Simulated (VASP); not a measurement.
Input of a VASP 6.6.1 run:

File POSCAR:

```
NaPt4
1.0
    0.0000000000      4.1303890000      0.0000000000
    4.1303890000      0.0000000000      0.0000000000
    2.0651950000      2.0651950000     -5.4723010000
Pt Na
4 1
Direct
    0.3810000000      0.3810000000      0.2380000000
    0.6190000000      0.6190000000      0.7620000000
    0.7500000000      0.2500000000      0.5000000000
    0.2500000000      0.7500000000      0.5000000000
    0.0000000000      0.0000000000      0.0000000000
```

Contents of INCAR.step1:

```
SYSTEM = NaPt4
  PREC = Accurate
  ENCUT = 520
  ISMEAR = -1
  SIGMA = 0.1
  LREAL = .FALSE.
  LASPH = .TRUE.
  NELM = 80
  NBANDS = 32
  GGA = PE
  ALGO = Normal
  EDIFF = 1E-4
  LWAVE = .TRUE.
  LCHARG = .FALSE.
```

INCAR.step2

```
SYSTEM = NaPt4
  PREC = Accurate
  ENCUT = 520
  EDIFF = 1E-6
  ISMEAR = -1
  SIGMA = 0.1
  LREAL = .FALSE.
  LASPH = .TRUE.
  NELM = 80
  ALGO = Normal
  ISIF = 2
  LWAVE = .FALSE.
  LCHARG = .FALSE.
  METAGGA = R2SCAN
  LMIXTAU = .TRUE.
  NBANDS = 32
  ISTART = 1
```

KPOINTS

```
regular mesh
0
G
  9 9 9
  0 0 0
```

Potentials or basis: VASP PAW PBE potentials, release 64 (Pt, Na_pv).

Command:

```sh
$ cat potpaw_PBE.64/Pt/POTCAR potpaw_PBE.64/Na_pv/POTCAR > POTCAR
$ cp INCAR.step1 INCAR
$ mpirun -np 1 vasp_std > vasp.out
$ cp INCAR.step2 INCAR
$ mpirun -np 1 vasp_std > vasp.out
```

Estimate the pressure.

9.2 GPa.

Estimate the largest force.

3.251 eV/Å.

Forces in eV/Å, atoms in the order of the input:
```
Pt   0.000  0.000  3.251
Pt   0.000  0.000 -3.251
Pt   0.000  0.000  0.000
Pt   0.000  0.000  0.000
Na   0.000  0.000  0.000
```

Caveat: the stress differs along the axes, from 3 to 12 GPa; the PAW data sets were made with another functional, which shifts forces and pressure a little.

The r2SCAN single point behind this (5 atoms in its input) took 8.7 min of wall time on one MPI rank of Intel Xeon (Emerald Rapids). The host was shared with other jobs.
